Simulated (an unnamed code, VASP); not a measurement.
# Two plane-wave programs on Hf4F

```
Hf F
1.0
     3.20482    0.00000    0.00000
    -1.60241    2.77545    0.00000
     0.00000    0.00000   24.52815
Hf F
4 1
Direct
  0.66667 0.33333 0.16308
  0.33333 0.66667 0.26638
  0.66667 0.33333 0.37330
  0.33333 0.66667 0.47000
  0.11111 0.88889 0.60739
```

Alike in both runs: task single point; functional PBE; k mesh 9 × 9 × 1; occupations gaussian, width 0.1 eV; no spin polarisation.

|  | VASP | unnamed code |
| --- | --- | --- |
| version | VASP 6.6.1 | unnamed code |
| potentials or method | VASP PAW PBE potentials, release 64 (Hf_pv, F) | scalar-relativistic, plane waves, PAW |
| plane-wave cutoff (eV) | 640 | 420 |
| valence electrons in the cell | 47 | 111 |

|  | VASP | unnamed code | unnamed code less VASP |
| --- | --- | --- | --- |
| gap on the k mesh at the Fermi level (eV) | none | none | - |
| rms of the force components (eV/Å) | 0.546 | 0.551 | +0.0051 |

Atom by atom the forces differ by 0.019 eV/Å (rms over components). A gap of «none» marks a metal or a gap that the smearing closes. With one functional, cell and mesh, what is left measures potentials, basis and numerics. VASP's potentials hold 47 valence electrons a cell and the unnamed code's 111, so a difference there can come from the potentials and not from the codes. The unnamed code's warnings: vacuum density over bound.

Spin-orbit coupling is off throughout.

How long it took:

- unnamed code: 32 s of wall time on 1 thread of an Arm Neoverse V2, started by `dft run input.yaml --threads 1 --pin off --max-ram 3072MiB --backend cpu --events-out ev --progress --plain --runs-dir out`.

Each run was timed once on a host shared with other jobs, which can slow it. A run may also have computed things that aren't shown. The unnamed code was a development build. These times show the scale of the cost.
